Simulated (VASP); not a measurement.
Write the native input for VASP 6.6.1 that does the following.

```yaml
Task: relaxation of the atoms
Functional: LDA
Potentials_or_basis: VASP PAW LDA potentials, release 64 (Mg, S)
Cutoff: 520 eV
k_mesh: 6 × 6 × 6
Occupations: gaussian, width 0.02 eV
Spin: no spin polarisation
Dipole_correction: no
Further_INCAR_settings: ALGO = Normal; EDIFF = 1e-07; IBRION = 2; EDIFFG = -0.002; NSW = 60
```

The structure of MgS lies in POSCAR:

```
MgS
1.0
   -0.0209550714      2.5500143482      2.5500143482
    2.5500143482     -0.0209550714      2.5500143482
    2.5500143482      2.5500143482     -0.0209550714
Mg S
1 1
Direct
    0.0000000000      0.0000000000      0.0000000000
    0.5000000000      0.5000000000      0.5000000000
```

This cell differs from its parent crystal: strained cell.

One way to write it, as run:

INCAR

```
PREC     = Accurate       # precision mode
ENCUT    = 520            # plane-wave cutoff, eV
EDIFF    = 1E-7           # SCF threshold, eV
ISMEAR   = 0              # smearing method
SIGMA    = 0.02           # smearing width, eV
LREAL    = F              # projectors in reciprocal space
LASPH    = T              # aspherical terms in the spheres
NELM     = 120            # most SCF steps
ALGO     = Normal         # electronic algorithm
ISIF     = 2              # what is computed and relaxed
LWAVE    = F              # write WAVECAR
LCHARG   = F              # write CHGCAR
GGA      = CA             # functional
IBRION   = 2              # ionic algorithm
NSW      = 60             # ionic steps
EDIFFG   = -0.002         # ionic threshold
GGA_COMPAT= F            
NELMIN   = 4
```

KPOINTS

```
Automatic mesh
0
Gamma
  6 6 6
```

Potentials or basis: VASP PAW LDA potentials, release 64 (Mg, S).

Command:

```console
$ cat potpaw_LDA.64/Mg/POTCAR potpaw_LDA.64/S/POTCAR > POTCAR
$ mpirun -np 1 vasp_std > vasp.out
```

It gave:

```yaml
Pressure_after_relaxing: -0.2 GPa
Band_gap_on_the_k_mesh: 2.58 eV (least direct gap 3.80 eV)
```

Caveat: the cell differs from its parent crystal (strained cell).

It took 11 s on 1 thread of Intel Xeon 8481C (shared host), peak memory 0.14 GiB.
